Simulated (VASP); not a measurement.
Set up this calculation in VASP 6.6.1, as the native input.

```yaml
Task: single point
Functional: PBE
Potentials_or_basis: VASP PAW PBE potentials, release 64 (In_d, Te, O)
Cutoff: 600 eV
k_mesh: 3 × 3 × 1
Occupations: gaussian, width 0.15 eV
Spin: no spin polarisation
Dipole_correction: no
Further_INCAR_settings: ALGO = Normal; EDIFF = 1e-06; NBANDS = 55
```

The structure of In2Te2O lies in POSCAR:

```
In2Te2O
1.0
    4.7939221508      0.0000000000      0.0000000000
   -2.3969610754      4.1516583664      0.0000000000
    0.0000000000      0.0000000000     13.0764136114
In Te O
4 4 2
Direct
    0.3333333333      0.6666666667      0.5723379052
    0.6666666667      0.3333333333      0.4276620948
    0.6666666667      0.3333333333      0.0723379052
    0.3333333333      0.6666666667      0.9276620948
    0.0000000000      0.0000000000      0.1401317804
    0.0000000000      0.0000000000      0.8598682196
    0.0000000000      0.0000000000      0.6401317804
    0.0000000000      0.0000000000      0.3598682196
    0.3333333333      0.6666666667      0.2500000000
    0.6666666667      0.3333333333      0.7500000000
```

The cell was generated, and may not be a known phase.

These files were run (other wordings do the same):

INCAR

```
SYSTEM = In2Te2O
PREC = Accurate
ENCUT = 600
EDIFF = 1E-6
ISMEAR = 0
SIGMA = 0.15
LREAL = .FALSE.
LASPH = .TRUE.
NELM = 120
ALGO = Normal
ISIF = 2
LWAVE = .FALSE.
LCHARG = .FALSE.
GGA = PE
NBANDS = 55
GGA_COMPAT = .FALSE.
```

KPOINTS

```
Automatic mesh
0
G
  3 3 1
  0 0 0
```

Potentials or basis: VASP PAW PBE potentials, release 64 (In_d, Te, O).

Command:

```bash
$ cat potpaw_PBE.64/In_d/POTCAR potpaw_PBE.64/Te/POTCAR potpaw_PBE.64/O/POTCAR > POTCAR
$ mpirun -np 1 vasp_std > vasp.out
```

Results of the run:

```json
{
 "Pressure": "-0.1 GPa",
 "Largest force": "0.015 eV/Å",
 "Band gap on the k mesh": "zero (bands 44 and 45 overlap by 1.58 eV)"
}
```

Caveat: the k points lie up to 0.50 Å⁻¹ apart, too coarse for converged energies and pressures of a metal; spin-orbit coupling is left out, which moves the levels of the heavy elements.

It used 160 s of CPU time on 1 thread of Intel Xeon 8481C (shared host).
